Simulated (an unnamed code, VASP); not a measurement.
One calculation of ScH3, two programs

```
CELL_PARAMETERS angstrom
3.36056 0.00000 0.00000
-1.68028 2.91033 0.00000
0.00000 0.00000 6.09779
ATOMIC_POSITIONS crystal
Sc 0.33333 0.66667 0.25000
Sc 0.66667 0.33333 0.75000
H 0.00000 0.00000 0.25000
H 0.33333 0.66667 0.59254
H 0.33333 0.66667 0.90746
H 0.00000 0.00000 0.75000
H 0.66667 0.33333 0.40746
H 0.66667 0.33333 0.09254
```

Alike in both runs: functional PBE; k mesh 12 × 12 × 6; occupations gaussian, width 0.1 eV; no spin polarisation.

The unnamed code relaxed the structure, and its values are those at the end. VASP's run is a single point on that final structure, the one shown.

```csv
,VASP,unnamed code
version,VASP 6.6.1,unnamed code
potentials or method,"VASP PAW PBE potentials, release 64 (Sc_sv, H), cutoff 520 eV","scalar-relativistic, plane waves, PAW"
valence electrons in the cell,28,28
```

The unnamed code gave:

* gap on the k mesh at the Fermi level (eV): none
* pressure (GPa): 0.0

Question: What did VASP give for the same quantities?

Answer: gap on the k mesh at the Fermi level (eV): none; pressure (GPa): 0.1.

A gap of «none» marks a metal or a gap that the smearing closes.

Time and hardware:

- unnamed code: 3.8 s of wall time on 3 threads of an AMD EPYC 9R45 (Zen 5), started by `dft run input.yaml --threads 3 --pin off --max-ram 7680MiB --backend cpu --events-out ev --progress --plain --runs-dir out`.

Each run was timed once on a host shared with other jobs, which can slow it. The unnamed code's time covers its whole relaxation, of 4 steps. The unnamed code was a development build. These times show the scale of the cost.
